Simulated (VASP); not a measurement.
Here is a VASP 6.6.1 calculation.

Contents of INCAR:

```
PREC = Accurate
ENCUT = 500
EDIFF = 1E-6
ISMEAR = -1
SIGMA = 0.05
LREAL = False
LASPH = True
NELM = 120
ALGO = Normal
ISIF = 2
LWAVE = False
LCHARG = False
GGA = RP
IVDW = 12
NBANDS = 16
GGA_COMPAT = False
```

The input KPOINTS:

```
regular mesh
0
Gamma
  7 7 7
```

Contents of POSCAR:

```
TaTe
1.0
    3.1796326149      0.0000000000      0.0000000000
    0.0000000000      3.1796326149      0.0000000000
    0.0000000000      0.0000000000      3.1796326149
Ta Te
1 1
Direct
    0.0000000000      0.0000000000      0.0000000000
    0.5000000000      0.5000000000      0.5000000000
```

Potentials or basis: VASP PAW PBE potentials, release 64 (Ta_pv, Te).

Command:

```bash
$ cat potpaw_PBE.64/Ta_pv/POTCAR potpaw_PBE.64/Te/POTCAR > POTCAR
$ mpirun -np 1 vasp_std > vasp.out
```

Question: Estimate the pressure.

Answer: 0.1 GPa.

Question: What does it give for the dispersion energy per atom?

Answer: -5.246 eV.

Caveat: the PAW data sets were made with another functional, which shifts forces and pressure a little; pairwise dispersion overbinds metals, which lowers pressure and volume.

The RPBE+D3(BJ) single point behind this (2 atoms in its input) took 6.8 s on one MPI rank of AMD EPYC 9R14 (Zen 4). The host was shared, so the time is rough.
